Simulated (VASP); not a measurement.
Set up this calculation in VASP 6.6.1, as the native input.

| Quantity | Value |
| --- | --- |
| Task | single point |
| Functional | PBE |
| Potentials or basis | VASP PAW PBE potentials, release 64 (Cu) |
| Cutoff | 600 eV |
| k mesh | 20 × 20 × 20 |
| Occupations | gaussian, width 0.1 eV |
| Spin | no spin polarisation |
| Dipole correction | no |
| Further INCAR settings | ALGO = Normal; EDIFF = 1e-06; NBANDS = 12 |

The structure of Cu lies in POSCAR:

```
Cu
1.0
    0.0000000000      1.8146843321      1.8146843321
    1.8146843321      0.0000000000      1.8146843321
    1.8146843321      1.8146843321      0.0000000000
Cu
1
Direct
    0.0000000000      0.0000000000      0.0000000000
```

These files were run (other wordings do the same):

INCAR

```
SYSTEM = Cu
PREC = Accurate
ENCUT = 600
EDIFF = 1E-6
ISMEAR = 0
SIGMA = 0.1
LREAL = .FALSE.
LASPH = .TRUE.
NELM = 120
ALGO = Normal
ISIF = 2
LWAVE = .FALSE.
LCHARG = .TRUE.
GGA = PE
LELF = .TRUE.
LVHAR = .TRUE.
NBANDS = 12
GGA_COMPAT = .FALSE.
```

KPOINTS

```
regular mesh
0
G
  20 20 20
  0 0 0
```

Potentials or basis: VASP PAW PBE potentials, release 64 (Cu).

Launch:

```bash
$ cat potpaw_PBE.64/Cu/POTCAR > POTCAR
$ mpirun -np 1 vasp_std > vasp.out
```

Results of the run:

| Property | Result |
| --- | --- |
| Pressure | 0.7 GPa |
| Band gap on the k mesh | zero (an odd number of electrons rules out a gap without spin polarisation) |

Wall time 20 s on 1 thread of Intel(R) Xeon(R) Processor (Emerald Rapids), with other jobs on the host, peak memory 0.17 GiB.
